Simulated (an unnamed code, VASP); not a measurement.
# Two plane-wave programs on Al4CoNi3

```
Al Ni Co
1.0
     4.06707   -0.00140    0.00019
    -0.00142    4.06715    0.00020
    -0.00042   -0.00027    5.81272
Al Ni Co
4 3 1
Cartesian
  -0.0010 2.0333 4.3513
  -0.0008 2.0335 1.4616
  2.0332 -0.0009 4.3513
  2.0334 -0.0007 1.4617
  -0.0001 -0.0001 -0.0001
  -0.0002 -0.0002 2.9064
  2.0330 2.0330 0.0002
  2.0326 2.0327 2.9065
```

Change from the starting cell: cell x1, atoms moved at random (sigma 0.05 Å) and cell strained at random (1.5 %), then relaxed without symmetry.

Alike in both runs: functional PBE; k mesh 6 × 6 × 4; occupations gaussian, width 0.2 eV; collinear spin.

The unnamed code relaxed the structure, and its values are those at the end. VASP's run is a single point on that final structure, the one shown.

|  | VASP | unnamed code |
| --- | --- | --- |
| version | VASP 6.6.1 | unnamed code |
| potentials or method | VASP PAW PBE potentials, release 64 (Al, Ni, Co) | scalar-relativistic, plane waves, PAW |
| plane-wave cutoff (eV) | 520 | 420 |
| valence electrons in the cell | 51 | 83 |

|  | VASP | unnamed code | unnamed code less VASP |
| --- | --- | --- | --- |
| gap on the k mesh at the Fermi level (eV) | none | none | - |
| pressure (GPa) | 0.0 | 0.0 | +0.04 |
| rms of the force components (eV/Å) | 0.007 | 0.004 | -0.0033 |
| net moment per atom (μB) | 0.09 | 0.10 | +0.005 |
| size of the moment on the site where the two differ most (μB) | 0.53 | 0.56 | +0.030 |

Site moments also hang on the region over which each program counts them. A gap of «none» marks a metal or a gap that the smearing closes. VASP's potentials hold 51 valence electrons a cell and the unnamed code's 83, so a difference there can come from the potentials and not from the codes.

Time and hardware:

- unnamed code: 57 s of wall time on 4 threads of an AMD EPYC 9R45 (Zen 5), started by `dft run input.yaml --threads 4 --pin off --max-ram 8192MiB --backend cpu --events-out ev --progress --plain --runs-dir out`.

Each run was timed once on a shared host, so it is rough. The unnamed code's time covers its whole relaxation, of 5 steps. The unnamed code was a development build.
